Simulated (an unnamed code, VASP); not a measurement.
Two plane-wave programs on Al2Cu

Contents of INCAR:

```
  PREC = Accurate
  ENCUT = 600
  EDIFF = 1E-7
  ISMEAR = -1
  SIGMA = 0.05
  LREAL = F
  LASPH = T
  NELM = 80
  ALGO = Normal
  ISIF = 3
  LWAVE = F
  LCHARG = F
  GGA = PS
  IBRION = 2
  NSW = 60
  EDIFFG = -0.01
```

The input KPOINTS:

```
Automatic mesh
0
Gamma
  7 7 7
```

The input POSCAR:

```
Al2Cu
1.0
   -3.0335000000      3.0335000000      2.4385000000
    3.0335000000     -3.0335000000      2.4385000000
    3.0335000000      3.0335000000     -2.4385000000
Cu Al
2 4
Direct
    0.2500000000      0.2500000000      0.0000000000
    0.7500000000      0.7500000000      0.0000000000
    0.3419000000      0.1581000000      0.5000000000
    0.8419000000      0.3419000000      0.1838000000
    0.6581000000      0.8419000000      0.5000000000
    0.1581000000      0.6581000000      0.8162000000
```

The input input.yaml:

```yaml
crystal:
  lattice:
    - [-3.0335, 3.0335, 2.4385]
    - [3.0335, -3.0335, 2.4385]
    - [3.0335, 3.0335, -2.4385]
  atoms:
    - { symbol: Cu, position: [0.25, 0.25, 0.0] }
    - { symbol: Cu, position: [0.75, 0.75, 0.0] }
    - { symbol: Al, position: [0.3419, 0.1581, 0.5] }
    - { symbol: Al, position: [0.8419, 0.3419, 0.1838] }
    - { symbol: Al, position: [0.6581, 0.8419, 0.5] }
    - { symbol: Al, position: [0.1581, 0.6581, 0.8162] }
hamiltonian:
  xc: pbesol
  pseudopotentials: { kind: paw }
kpoints:
  mp_grid: { grid: [7, 7, 7] }
scf:
  occupations: { method: fermi_dirac, width: 0.05 }
output:
  forces: true
  stress: true
  eigenvalues: true
  write_density: true
  write_potential: true
  elf: true
  volumetric_format: npy
relax:
  f_tol: 0.01
  max_steps: 40
  cell: { stress_tol: 0.05 }
```

Alike in both runs: task relaxation of cell and atoms; functional PBEsol; k mesh 7 × 7 × 7; occupations fermi-dirac, width 0.05 eV; no spin polarisation.

```csv
,VASP,unnamed code
version,VASP 6.6.1,unnamed code
potentials or method,"VASP PAW PBE potentials, release 64 (Cu, Al)",unnamed-code PAW
plane-wave cutoff (eV),600,420
valence electrons in the cell,34,50
```

VASP gave:

- gap on the k mesh at the Fermi level, each at its own relaxed structure (eV): none
- relaxed volume (Å³/atom): 14.50
- relaxed length of the cell vector where the two differ most in proportion (Å): 4.882

Question: Estimate the unnamed code's values.

Answer: gap on the k mesh at the Fermi level, each at its own relaxed structure (eV): none; relaxed volume (Å³/atom): 14.46; relaxed length of the cell vector where the two differ most in proportion (Å): 4.878.

VASP's potentials were made for PBE, not for PBEsol. A gap of «none» marks a metal or a gap that the smearing closes. VASP's potentials hold 34 valence electrons a cell and the unnamed code's 50, so a difference there can come from the potentials and not from the codes.

Noted on the unnamed code's run: the plane-wave basis is chosen anew once the cell has moved, so the energies of steps on either side of that aren't comparable.

How long it took:

- unnamed code: 18 s of wall time on 2 threads of an Arm Neoverse V2, started by `dft run input.yaml --threads 2 --pin off --max-ram 5632MiB --backend cpu --events-out ev --progress --plain --runs-dir out`.

Each run was timed once on a shared host, so it is rough. The unnamed code's time covers its whole relaxation, of 5 steps. The unnamed code was a development build.
